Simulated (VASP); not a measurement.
Crystal: TeO.

```
Te O
1.0
     0.00000    3.59449    3.59449
     3.59449    0.00000    3.59449
     3.59449    3.59449    0.00000
Te O
2 2
Direct
  0.50000 0.50000 0.50000
  0.75000 0.75000 0.75000
  0.00000 0.00000 0.00000
  0.25000 0.25000 0.25000
```

The cell was generated, and may not be a known phase.

```yaml
Program: VASP 6.6.1
Task: relaxation of cell and atoms
Functional: PBE
Potentials_or_basis: VASP PAW PBE potentials, release 64 (Te, O)
Cutoff: 600 eV
k_mesh: 5 × 5 × 5
Occupations: gaussian, width 0.2 eV
Spin: no spin polarisation
```

At the start: pressure -13.8 GPa; volume 23.22 Å³/atom.

How do energy, volume and symmetry change on relaxing?

Over 3 steps the energy falls by 423.6 meV/atom and the volume is 16.29 Å³/atom (-29.9 %); space group Fd-3m (No. 227, to 0.1 Å) before and after.

The path:
```tsv
step	energy change (eV)	largest force (eV/Å)	pressure (GPa)	volume (Å³)
1	0.0000	0.0000	-13.76	92.88
2	-1.6419	0.0000	-4.30	68.57
3	-1.6946	0.0000	-0.42	65.15
```

Final structure:
```xyz
4
Lattice="0.0000 3.1937 3.1937 3.1937 0.0000 3.1937 3.1937 3.1937 0.0000" Properties=species:S:1:pos:R:3 pbc="T T T"
Te    3.1937    3.1937    3.1937
Te    4.7905    4.7905    4.7905
O     0.0000    0.0000    0.0000
O     1.5968    1.5968    1.5968
```

Caveat: the volume moved by over 15 % at a fixed basis, so the end points are rough.

The PBE cell relaxation behind this (4 atoms in its input) took 2 min on one MPI rank of Intel Xeon (Emerald Rapids). Launch command: `mpirun -np 1 vasp_std > vasp.out`. The host was shared, so the time is rough.
